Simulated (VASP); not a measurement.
# Ru (P6_3/mmc) in VASP: notebook, part 2 of 2

VASP 6.6.1.

**3. Elastic constants, PBEsol**

The input, INCAR:

```
SYSTEM = Ru
PREC = Accurate
ENCUT = 600
EDIFF = 1E-8
ISMEAR = -1
SIGMA = 0.05
LREAL = .FALSE.
LASPH = .TRUE.
NELM = 100
ALGO = Fast
ISIF = 3
LWAVE = .FALSE.
LCHARG = .FALSE.
GGA = PS
IBRION = 6
NFREE = 2
POTIM = 0.015
NSW = 1
```

The input, KPOINTS:

```
Automatic mesh
0
G
  8 8 5
  0 0 0
```

The input, POSCAR:

```
Ru
1.0
    2.7058000000      0.0000000000      0.0000000000
   -1.3529000000      2.3432915376      0.0000000000
    0.0000000000      0.0000000000      4.2819000000
Ru
2
Direct
    0.6666666667      0.3333333333      0.7500000000
    0.3333333333      0.6666666667      0.2500000000
```

Potentials or basis: VASP PAW PBE potentials, release 64 (Ru_pv).

Launch:

```
$ cat potpaw_PBE.64/Ru_pv/POTCAR > POTCAR
$ mpirun -np 1 vasp_std > vasp.out
```

OUTCAR:

```text
SYSTEM = Ru
   PREC = Accurate
   ENCUT = 600
   EDIFF = 1E-8
   ISMEAR = -1
   LREAL = .FALSE.
   LASPH = .TRUE.
   NELM = 100
   ISIF = 3
   GGA = PS
   IBRION = 6
   NFREE = 2
   POTIM = 0.015
   NSW = 1

 ion  position               nearest neighbor table
   1  0.667  0.333  0.750-   2 2.65   2 2.65   2 2.65   2 2.65   2 2.65   2 2.65
   2  0.333  0.667  0.250-   1 2.65   1 2.65   1 2.65   1 2.65   1 2.65   1 2.65

  LATTYP: Found a hexagonal cell.
 ALAT       =     2.7058000000
 C/A-ratio  =     1.5824894671

  Lattice vectors:

 A1 = (   2.7058000000,   0.0000000000,   0.0000000000)
 A2 = (  -1.3529000000,   2.3432915376,   0.0000000000)
 A3 = (   0.0000000000,   0.0000000000,   4.2819000000)

Analysis of symmetry for initial positions (statically):
=====================================================================
 Subroutine PRICEL returns:
 Original cell was already a primitive cell.

 Routine SETGRP: Setting up the symmetry group for a
 hexagonal supercell.

 Subroutine GETGRP returns: Found 24 space group operations
 (whereof 12 operations were pure point group operations)
 out of a pool of 24 trial point group operations.

The static configuration has the point symmetry D_3d.
 The point group associated with its full space group is D_6h.

Analysis of symmetry for dynamics (positions and initial velocities):
=====================================================================
 Subroutine PRICEL returns:
 Original cell was already a primitive cell.

 Routine SETGRP: Setting up the symmetry group for a
 hexagonal supercell.

 Subroutine GETGRP returns: Found 24 space group operations
 (whereof 12 operations were pure point group operations)
 out of a pool of 24 trial point group operations.

The dynamic configuration has the point symmetry D_3d.
 The point group associated with its full space group is D_6h.

 Subroutine INISYM returns: Found 24 space group operations
 (whereof 12 operations are pure point group operations),
 and found     1 'primitive' translations

----------------------------------------------------------------------------------------

                                     Primitive cell

  volume of cell :      27.1493

  direct lattice vectors                    reciprocal lattice vectors
     2.705800000  0.000000000  0.000000000     0.369576465  0.213375072  0.000000000
    -1.352900000  2.343291538  0.000000000     0.000000000  0.426750144  0.000000000
[... 316 lines left out ...]

 number of electron      28.0000000 magnetization

 Free energy of the ion-electron system (eV)
  ---------------------------------------------------
  ext. energy  EPLUGINS =         0.00000000
  ---------------------------------------------------
  free energy    TOTEN  =       -20.37608531 eV

  energy without entropy =      -20.36700336  energy(sigma->0) =      -20.37154434

 E-fermi :  12.6743     XC(G=0): -14.2817

 val. band max:       12.6390297089   @ k =   0.0000   0.0000   0.2000
 cond. band min:      12.6786072759   @ k =  -0.0000   0.3750   0.4000
 fundamental gap:      0.0395775670
 Fermi energy:        12.6742753364

 k-point     1 :       0.0000    0.0000    0.0000
  band No.  band energies     occupation
      1     -30.9090      2.00000
      2     -29.9622      2.00000
      3     -29.9622      2.00000
      4     -29.7907      2.00000
      5     -29.7907      2.00000
      6     -29.7577      2.00000
[... 481 lines left out ...]
      5     -29.9919      2.00000
      6     -29.9857      2.00000
[... 10 lines left out ...]
     17      14.2792      0.00000
     18      16.5107      0.00000

 [... further k-points ...]

------------------------ aborting loop because EDIFF is reached ----------------------------------------

  FORCE on cell =-STRESS in cart. coord.  units (eV):
  Direction    XX          YY          ZZ          XY          YZ          ZX
  --------------------------------------------------------------------------------------
  -------------------------------------------------------------------------------------
  Total       -1.0916590     -1.0916590     -1.2671230      0.0000000      0.0000000     -0.0000000
  in kB      -64.4227175    -64.4227175    -74.7774783      0.0000000      0.0000000     -0.0000000
  external PRESSURE =     -67.8743045 kB  Pullay stress =       0.0000000 kB
[... 17 lines left out ...]
  FREE ENERGIE OF THE ION-ELECTRON SYSTEM (eV)
  ---------------------------------------------------
  free  energy   TOTEN  =       -20.3760853071 eV

  energy  without entropy=      -20.3670033638  energy(sigma->0) =      -20.37154434

 INTERNAL STRAIN TENSORS FROM STRAINED CELLS
 ============================================

 INTERNAL STRAIN TENSOR FOR ION    1 for displacements in x,y,z  (eV/Angst):
          X           Y           Z          XY          YZ          ZX
  --------------------------------------------------------------------------------
  x     0.00000     0.00000    -0.00000     2.81338    -0.00000    -0.00000
  y     2.79515    -2.83959     0.00000     0.00027    -0.00000     0.00023
  z     0.00000    -0.00000     0.00000    -0.00000     0.01378     0.00000

 INTERNAL STRAIN TENSORS FROM DISPLACED ATOMS
 ============================================

 INTERNAL STRAIN TENSOR FOR ION    1 for displacements in x,y,z  (eV/Angst):
          X           Y           Z          XY          YZ          ZX
  --------------------------------------------------------------------------------
  x     0.00000     0.00000     0.00000     2.82919     0.00000     0.00000
  y     2.82919    -2.82919     0.00000     0.00000     0.00000     0.00000
  z     0.00000     0.00000    -0.00000     0.00000     0.00000     0.00000

 INTERNAL STRAIN TENSOR FOR ION    2 for displacements in x,y,z  (eV/Angst):
          X           Y           Z          XY          YZ          ZX
  --------------------------------------------------------------------------------
  x     0.00000     0.00000     0.00000    -2.82919     0.00000     0.00000
  y    -2.82919     2.82919     0.00000     0.00000     0.00000     0.00000
  z    -0.00000    -0.00000     0.00000     0.00000     0.00000     0.00000

 Eigenvectors and eigenvalues of the dynamical matrix
 ----------------------------------------------------

   1 f  =    7.977503 THz    50.124130 2PiTHz  266.100860 cm-1    32.992287 meV
             X         Y         Z           dx          dy          dz
      1.352900  0.781097  3.211425     0.000000   -0.000000    0.707107
     -0.000000  1.562194  1.070475    -0.000000    0.000000   -0.707107
[... 11 lines left out ...]
   4 f  =    0.000000 THz     0.000000 2PiTHz    0.000001 cm-1     0.000000 meV
             X         Y         Z           dx          dy          dz
      1.352900  0.781097  3.211425    -0.693402    0.006265   -0.138398
     -0.000000  1.562194  1.070475    -0.693402    0.006265   -0.138398

   5 f/i=    0.000000 THz     0.000001 2PiTHz    0.000003 cm-1     0.000000 meV
             X         Y         Z           dx          dy          dz
      1.352900  0.781097  3.211425     0.138502    0.014737   -0.693253
     -0.000000  1.562194  1.070475     0.138502    0.014737   -0.693253

   6 f/i=    0.000000 THz     0.000001 2PiTHz    0.000004 cm-1     0.000000 meV
             X         Y         Z           dx          dy          dz
      1.352900  0.781097  3.211425    -0.003258   -0.706925   -0.015679
     -0.000000  1.562194  1.070475    -0.003258   -0.706925   -0.015679

--------------------------------------------------------------------------------------------------------

 ELASTIC MODULI CONTR FROM IONIC RELAXATION (kBar)
 Direction    XX          YY          ZZ          XY          YZ          ZX
 --------------------------------------------------------------------------------
 XX         -57.0280     57.0280     -0.0000     -0.0000      0.0000      0.0000
 YY          57.0280    -57.0280      0.0000      0.0000      0.0000      0.0000
 ZZ          -0.0000      0.0000     -0.0000      0.0000      0.0000      0.0000
 XY          -0.0000      0.0000      0.0000    -57.0280      0.0000      0.0000
 YZ           0.0000      0.0000      0.0000      0.0000      0.0000      0.0000
 ZX           0.0000      0.0000      0.0000      0.0000      0.0000      0.0000
 --------------------------------------------------------------------------------

 TOTAL ELASTIC MODULI (kBar)
 Direction    XX          YY          ZZ          XY          YZ          ZX
 --------------------------------------------------------------------------------
 XX        5947.1552   1896.3237   1704.5456     -0.0000      0.0000      0.0000
 YY        1896.3237   5947.1552   1704.5456      0.0000      0.0000      0.0000
 ZZ        1704.5456   1704.5456   6726.4245      0.0000     -0.0000     -0.0000
 XY          -0.0000      0.0000      0.0000   2025.4158      0.0000      0.0000
 YZ           0.0000      0.0000      0.0000     -0.0000   2030.6766      0.0000
 ZX           0.0000      0.0000     -0.0000      0.0000      0.0000   2030.6765
 --------------------------------------------------------------------------------
```

OSZICAR:

```text
N       E                     dE             d eps       ncg     rms          rms(c)
DAV:   1     0.309114207333E+03    0.30911E+03   -0.19444E+04  1080   0.192E+03
DAV:   2    -0.145810966641E+02   -0.32370E+03   -0.31740E+03  1142   0.524E+02
DAV:   3    -0.219457981459E+02   -0.73647E+01   -0.72145E+01  1140   0.841E+01
[... 274 lines left out ...]
RMM:   6    -0.203760817960E+02   -0.11509E-04   -0.15663E-04  1719   0.103E-01    0.112E-02
RMM:   7    -0.203760848986E+02   -0.31026E-05   -0.32761E-05  1706   0.439E-02    0.215E-03
RMM:   8    -0.203760851704E+02   -0.27178E-06   -0.49122E-06  1546   0.182E-02    0.153E-03
RMM:   9    -0.203760852981E+02   -0.12767E-06   -0.14534E-06  1688   0.856E-03    0.295E-04
RMM:  10    -0.203760853035E+02   -0.54765E-08   -0.18305E-07  1231   0.332E-03    0.238E-04
RMM:  11    -0.203760853071E+02   -0.35297E-08   -0.53656E-08   930   0.169E-03
  17 F= -.20376085E+02 E0= -.20371544E+02  d E =-.908194E-02
```

stdout:

```text
POSCAR found type information on POSCAR Ru
 POSCAR found :  1 types and       2 ions
 scaLAPACK will be used
 -----------------------------------------------------------------------------
|                                                                             |
|                                                                             |
|     You enforced a specific xc type in the INCAR file but a different       |
|     I HOPE YOU KNOW WHAT YOU ARE DOING!                                     |
[... 32 lines left out ...]
 Finite differences progress:
 bond charge predicted
 Finite differences progress:
 bond charge predicted
 Finite differences progress:
 bond charge predicted
 Finite differences progress:
 bond charge predicted
 Finite differences progress:
 bond charge predicted
 Finite differences progress:
 bond charge predicted
 Finite differences progress:
```

Run time: 6.7 min. Hardware: 1 thread of Intel Xeon Platinum 8488C (Sapphire Rapids), shared host; peak memory 0.23 GiB.

What came out:

```
Voigt bulk modulus            : 318 GPa
Highest phonon frequency at Γ : 266 cm⁻¹
```

Phonon frequencies in cm⁻¹ (negative: imaginary):
```
              q point        frequencies
(0.000, 0.000, 0.000)  0 0 0 211 211 266
```

Elastic tensor in Voigt notation (GPa, in the Cartesian axes of the cell as first typed):
```
588 183 163   0   0   0
183 588 163   0   0   0
163 163 665   0   0   0
  0   0   0 203   0   0
  0   0   0   0 203   0
  0   0   0   0   0 203
```

Clamped-ion elastic tensor (GPa):
```
594 177 163   0   0   0
177 594 163   0   0   0
163 163 665   0   0   0
  0   0   0 203   0   0
  0   0   0   0 203   0
  0   0   0   0   0 208
```

Pressure term: the pressures along x, y and z are −6.5, −6.5 and −7.6 GPa, from OUTCAR's first "in kB" line. That line isn't among those quoted here. With IBRION = 6, VASP's tables follow a convention in which the nine constants of the upper-left block (C11, C12, …, C33) lack the cell's pressure, while stability, moduli and sound speeds follow from the slopes of stress against strain, which include it. So each of those nine had the mean of the pressures along its two axes added, and the others, such as C44, are unchanged. For a stress that isn't hydrostatic this is approximate, and the constants may still be off by about 1.1 GPa. That makes C11 588 GPa in place of 595, and the Voigt bulk modulus 318 GPa in place of 325. The table in the OUTCAR excerpt is as VASP printed it.

Caveat: the cell is under stress, which shifts elastic constants; the PAW data sets were made with another functional, which shifts forces and pressure a little.
